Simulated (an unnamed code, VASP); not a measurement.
## TiSi3Ni3Sn: VASP beside the unnamed code

File INCAR:

```
PREC     = Accurate       # precision mode
ENCUT    = 520            # plane-wave cutoff, eV
EDIFF    = 1E-7           # SCF threshold, eV
ISMEAR   = -1             # smearing method
SIGMA    = 0.143          # smearing width, eV
LREAL    = Auto         
LASPH    = True           # aspherical terms in the spheres
NELM     = 60             # most SCF steps
ALGO     = Normal         # electronic algorithm
ISIF     = 2              # what is computed and relaxed
LWAVE    = False          # write WAVECAR
LCHARG   = True           # write CHGCAR
GGA      = PE             # functional
LELF     = True           # ELF
LVHAR    = True         
NBANDS   = 82             # bands
```

Contents of KPOINTS:

```
regular mesh
0
Gamma
  4 4 4
```

POSCAR

```
TiSi3Ni3Sn
1.0
    6.2479670000     -0.0655450000      0.0346490000
   -0.0655450000      6.3227860000     -0.0372930000
    0.0346490000     -0.0372930000      6.4352010000
Si Ni Sn Ti
6 6 2 2
Direct
    0.5744908731      0.8701925227      0.3812612144
    0.3350542718      0.7915103181      0.6933410194
    0.8214076984      0.3174659757      0.9250876803
    0.9840139673      0.1799564800      0.6006327606
    0.2681418383      0.1545244353      0.3365731785
    0.1440127904      0.8448388072      0.0543756418
    0.9908308285      0.5820813036      0.7920355694
    0.5439291243      0.1760259946      0.1207122768
    0.4068628628      0.4965549079      0.4096244390
    0.8875125547      0.1042569393      0.2255550061
    0.0954357961      0.8370005649      0.4238294828
    0.1972223863      0.1620198611      0.8760518324
    0.8388358123      0.5273964991      0.3731859912
    0.3848364669      0.5108347953      0.9505994372
    0.7215678755      0.8061602003      0.9747438395
    0.5537139135      0.1546527563      0.6435469050
```

Input for the unnamed code:

```yaml
crystal:
  lattice:
    - [6.247967, -0.065545, 0.034649]
    - [-0.065545, 6.322786, -0.037293]
    - [0.034649, -0.037293, 6.435201]
  atoms:
    - { symbol: Si, position: [0.5744908731, 0.8701925227, 0.3812612144] }
    - { symbol: Si, position: [0.3350542718, 0.7915103181, 0.6933410194] }
    - { symbol: Si, position: [0.8214076984, 0.3174659757, 0.9250876803] }
    - { symbol: Si, position: [0.9840139673, 0.17995648, 0.6006327606] }
    - { symbol: Si, position: [0.2681418383, 0.1545244353, 0.3365731785] }
    - { symbol: Si, position: [0.1440127904, 0.8448388072, 0.0543756418] }
    - { symbol: Ni, position: [0.9908308285, 0.5820813036, 0.7920355694] }
    - { symbol: Ni, position: [0.5439291243, 0.1760259946, 0.1207122768] }
    - { symbol: Ni, position: [0.4068628628, 0.4965549079, 0.409624439] }
    - { symbol: Ni, position: [0.8875125547, 0.1042569393, 0.2255550061] }
    - { symbol: Ni, position: [0.0954357961, 0.8370005649, 0.4238294828] }
    - { symbol: Ni, position: [0.1972223863, 0.1620198611, 0.8760518324] }
    - { symbol: Sn, position: [0.8388358123, 0.5273964991, 0.3731859912] }
    - { symbol: Sn, position: [0.3848364669, 0.5108347953, 0.9505994372] }
    - { symbol: Ti, position: [0.7215678755, 0.8061602003, 0.9747438395] }
    - { symbol: Ti, position: [0.5537139135, 0.1546527563, 0.643546905] }
basis:
  ecutwfc: 420
kpoints:
  mp_grid: { grid: [4, 4, 4] }
hamiltonian:
  xc: pbe
scf:
  occupations: { method: fermi_dirac, width: 0.143 }
output:
  forces: true
  stress: true
  eigenvalues: true
  populations: true
  write_density: true
  write_potential: true
  elf: true
  volumetric_format: npy
```

Alike in both runs: task single point; functional PBE; k mesh 4 × 4 × 4; occupations fermi-dirac, width 0.143 eV; no spin polarisation.

```csv
,VASP,unnamed code
version,VASP 6.6.1,unnamed code
potentials or method,"VASP PAW PBE potentials, release 64 (Si, Ni, Sn_d, Ti_sv)","scalar-relativistic, plane waves, PAW"
plane-wave cutoff (eV),520,420
valence electrons in the cell,136,184
```

```csv
,VASP,unnamed code,unnamed code less VASP
gap on the k mesh at the Fermi level (eV),none,none,-
rms of the force components (eV/Å),0.682,0.687,+0.0044
```

Atom by atom the forces differ by 0.010 eV/Å (rms over components). A gap of «none» marks a metal or a gap that the smearing closes. VASP's potentials hold 136 valence electrons a cell and the unnamed code's 184, so a difference there can come from the potentials and not from the codes.

Cost of the runs:

- unnamed code: 102 s of wall time on 2 threads of an Arm Neoverse V1, started by `dft run input.yaml --threads 2 --pin off --max-ram 5120MiB --backend cpu --events-out ev --progress --plain --runs-dir out`.

Each time is that of a single run on a shared host, so it is rough. A run may also have computed things that aren't shown. The unnamed code was a development build.
